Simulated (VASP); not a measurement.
The system is InGaP2.

```
CELL_PARAMETERS angstrom
1.83954 1.06206 6.82434
-1.83954 1.06206 6.82434
0.00000 -2.12412 6.82434
ATOMIC_POSITIONS crystal
In 0.50071 0.50071 0.50071
Ga 0.00006 0.00006 0.00006
P 0.11936 0.11936 0.11936
P 0.62986 0.62986 0.62986
```

This cell differs from its parent crystal: strain -0.080 along x and y, +0.040 along z.

Base run:

```yaml
Program: VASP 6.6.1
Functional: PBEsol
Potentials_or_basis: VASP PAW PBE potentials, release 64 (In_d, Ga_d, P)
Cutoff: 500 eV
k_mesh: 12 × 12 × 12
Occupations: gaussian, width 0.05 eV
Spin: no spin polarisation
```

Its results: band gap on the k mesh 0.44 eV; pressure 14.4 GPa; largest force 1.824 eV/Å.

Question: The run is repeated on the same cell with these changes: functional from PBEsol to LDA; potentials or basis from VASP PAW PBE potentials, release 64 (In_d, Ga_d, P) to VASP PAW LDA potentials, release 64 (In_d, Ga_d, P). What comes out?

Answer: Band gap on the k mesh 0.37 eV; pressure 12.1 GPa; largest force 1.702 eV/Å.

Caveats: semilocal functionals underestimate gaps, and a narrow one can read as zero; spin-orbit coupling is left out, which moves the levels of the heavy elements; the stress differs along the axes, from -1 to 22 GPa (at least some runs); the PAW data sets were made with another functional, which shifts forces and pressure a little (at least some runs); the stress differs along the axes, from -4 to 20 GPa (at least some runs); forces of over 1 eV/Å act on the atoms, so gaps and moduli don't describe the material at rest (at least some runs).

A k mesh can miss the band edges.

Wall time of the runs with 4 atoms in the input: PBEsol single point, 13 min; LDA single point, 15 min. They ran on one MPI rank of virtual AMD Turin. Launch command: `mpirun -np 1 vasp_std > vasp.out`. Each time covers all that its run computed. The hosts were shared, so the times are rough.
